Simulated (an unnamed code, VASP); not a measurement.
Ti in VASP and in the unnamed code

Contents of POSCAR:

```
Ti
1.0
    2.8477230345      0.0000000000      0.0000000000
   -1.4238615173      2.5424747328      0.0000000000
    0.0000000000      0.0000000000      4.6361929056
Ti
2
Direct
    0.3333333333      0.6666666667      0.2500000000
    0.6666666667      0.3333333333      0.7500000000
```

File INCAR.step1:

```
PREC = Accurate
ENCUT = 520
ISMEAR = 0
SIGMA = 0.15
LREAL = False
LASPH = True
NELM = 60
NBANDS = 19
GGA = PE
ALGO = Normal
EDIFF = 1E-4
LWAVE = True
LCHARG = False
```

File INCAR.step2:

```
PREC = Accurate
ENCUT = 520
EDIFF = 1E-7
ISMEAR = 0
SIGMA = 0.15
LREAL = False
LASPH = True
NELM = 60
ALGO = Normal
ISIF = 2
LWAVE = False
LCHARG = False
METAGGA = R2SCAN
LMIXTAU = True
NBANDS = 19
ISTART = 1
```

The input KPOINTS:

```
regular mesh
0
Gamma
  24 24 14
```

Input for the unnamed code:

```yaml
crystal:
  lattice:
    - [2.8477230345, 0.0, 0.0]
    - [-1.4238615173, 2.5424747328, 0.0]
    - [0.0, 0.0, 4.6361929056]
  atoms:
    - { symbol: Ti, position: [0.3333333333, 0.6666666667, 0.25] }
    - { symbol: Ti, position: [0.6666666667, 0.3333333333, 0.75] }
basis:
  ecutwfc: 500
kpoints:
  mp_grid: { grid: [24, 24, 14] }
hamiltonian:
  xc: r2scan
scf:
  occupations: { method: gaussian, width: 0.15 }
output:
  forces: true
  stress: true
  eigenvalues: true
```

Change from the starting cell: strain -0.0300 x Voigt [1, 0, 0, 0, 0, 0], atoms carried along.

Alike in both runs: task single point; functional r2SCAN; k mesh 24 × 24 × 14; occupations gaussian, width 0.15 eV; no spin polarisation.

|  | VASP | unnamed code |
| --- | --- | --- |
| version | VASP 6.6.1 | unnamed code |
| potentials or method | VASP PAW PBE potentials, release 64 (Ti_sv) | scalar-relativistic, plane waves, PAW |
| plane-wave cutoff (eV) | 520 | 500 |
| valence electrons in the cell | 24 | 24 |

VASP gave:

- gap on the k mesh at the Fermi level (eV): none
- pressure (GPa): 4.2
- traceless stress, the component that is largest in VASP (GPa): 3.15
- rms of the force components (eV/Å): 0.057

Question: Which values does the unnamed code return?

Answer: gap on the k mesh at the Fermi level (eV): none; pressure (GPa): 3.8; traceless stress, the component that is largest in VASP (GPa): 3.14; rms of the force components (eV/Å): 0.057.

VASP's potentials were made for PBE, not for r2SCAN. Atom by atom the forces differ by 0.000 eV/Å (rms over components). A gap of «none» marks a metal or a gap that the smearing closes. The functional is the same, so the differences come from potentials, cutoffs and numerics.

Run times:

- unnamed code: 126 s of wall time on 1 thread of an Intel Xeon at 2.5 GHz (Skylake/Cascade Lake), started by `dft run input.yaml --threads 1 --pin off --max-ram 2560MiB --backend cpu --events-out ev --progress --plain --runs-dir out`.

Each time is that of a single run on a shared host, so it is rough. A run may also have computed things that aren't shown. The unnamed code was a development build.
